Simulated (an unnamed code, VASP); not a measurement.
## One calculation of ZrH2, two programs

File INCAR:

```
PREC     = Accurate       # precision mode
ENCUT    = 520            # plane-wave cutoff, eV
EDIFF    = 1E-7           # SCF threshold, eV
ISMEAR   = 1              # smearing method
SIGMA    = 0.1            # smearing width, eV
LREAL    = False          # projectors in reciprocal space
LASPH    = True           # aspherical terms in the spheres
NELM     = 60             # most SCF steps
ALGO     = Normal         # electronic algorithm
ISIF     = 2              # what is computed and relaxed
LWAVE    = False          # write WAVECAR
LCHARG   = False          # write CHGCAR
GGA      = PS             # functional
NBANDS   = 14             # bands
```

File KPOINTS:

```
regular mesh
0
Gamma
  7 7 7
```

POSCAR

```
ZrH2
1.0
   -0.0091000000      2.3863200000      2.4276100000
    2.3379500000      0.0316300000      2.3868800000
    2.3822100000      2.3898500000     -0.0126300000
Zr H
1 2
Direct
    0.0111300000      0.9968200000      0.9853300000
    0.7571800000      0.7451600000      0.7542700000
    0.2512000000      0.2591500000      0.2347700000
```

Input for the unnamed code:

```yaml
crystal:
  lattice:
    - [-0.0091, 2.38632, 2.42761]
    - [2.33795, 0.03163, 2.38688]
    - [2.38221, 2.38985, -0.01263]
  atoms:
    - { symbol: Zr, position: [0.01113, 0.99682, 0.98533] }
    - { symbol: H, position: [0.75718, 0.74516, 0.75427] }
    - { symbol: H, position: [0.2512, 0.25915, 0.23477] }
basis:
  ecutwfc: 540.0
  xc_grid: 2
kpoints:
  mp_grid:
    grid: [7, 7, 7]
hamiltonian:
  xc: pbesol
scf:
  convergence:
    dr2_threshold: 1.0e-09
  occupations:
    method: cold
    width: 0.1
output:
  forces: true
  stress: true
```

Alike in both runs: task single point; functional PBEsol; k mesh 7 × 7 × 7; no spin polarisation.

|  | VASP | unnamed code |
| --- | --- | --- |
| version | VASP 6.6.1 | unnamed code |
| potentials or method | VASP PAW PBE potentials, release 64 (Zr_sv, H), cutoff 520 eV | plane waves, PAW |
| occupations | methfessel-paxton of order 1, width 0.1 eV | cold, width 0.1 eV |
| valence electrons in the cell | 14 | 14 |

|  | VASP | unnamed code | unnamed code less VASP |
| --- | --- | --- | --- |
| pressure (GPa) | 0.0 | 0.0 | -0.05 |
| traceless stress, the component that is largest in VASP (GPa) | 1.99 | 1.95 | -0.033 |
| rms of the force components (eV/Å) | 0.186 | 0.185 | -0.0009 |

VASP's potentials were made for PBE, not for PBEsol. Atom by atom the forces differ by 0.002 eV/Å (rms over components). The unnamed code's warnings: stress scf threshold loose.
